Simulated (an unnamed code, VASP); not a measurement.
**Two plane-wave programs on Te2W**

```
Te W
1.0
     3.40274    0.00000    0.00000
    -1.70137    2.94686    0.00000
     0.00000    0.00000   21.84000
Te W
2 1
Cartesian
  1.7014 0.9823 7.4363
  1.7014 0.9823 11.1227
  0.0000 1.9646 9.2790
```

Alike in both runs: task single point; functional PBEsol; dispersion D3(BJ); k mesh 12 × 12 × 1; occupations gaussian, width 0.04 eV; no spin polarisation.

|  | VASP | unnamed code |
| --- | --- | --- |
| version | VASP 6.6.1 | unnamed code |
| potentials or method | VASP PAW PBE potentials, release 64 (Te, W_sv), cutoff 400 eV | scalar-relativistic, plane waves, PAW |
| valence electrons in the cell | 26 | 46 |

The unnamed code gave:

```
gap on the k mesh at the Fermi level (eV) : 1.26
least direct gap on the mesh (eV)         : 1.55
rms of the force components (eV/Å)        : 0.008
```

**Question.** Estimate VASP's values.

**Answer.** gap on the k mesh at the Fermi level (eV): 1.27; least direct gap on the mesh (eV): 1.54; rms of the force components (eV/Å): 0.025.

VASP's potentials were made for PBE, not for PBEsol, and the unnamed code warns of the same on its side. VASP's potentials hold 26 valence electrons a cell and the unnamed code's 46, so a difference there can come from the potentials and not from the codes. The unnamed code's warnings: xc potential rough in thin density.

Neither program's run includes spin-orbit coupling.

How long it took:

|  | VASP | unnamed code |
| --- | --- | --- |
| wall time | not given | 7.3 s |
| run on | 1 core | 2 threads |
| processor | Intel Xeon Platinum 8488C (Sapphire Rapids) | Arm Neoverse V2 |
| launch command | `mpirun -np 1 vasp_std > vasp.out` | `dft run input.yaml --threads 2 --pin off --max-ram 5120MiB --backend cpu --events-out ev --progress --plain --runs-dir out` |

Each run was timed once on a host shared with other jobs, which can slow it. A time includes anything else that the run computed. The unnamed code was a development build.
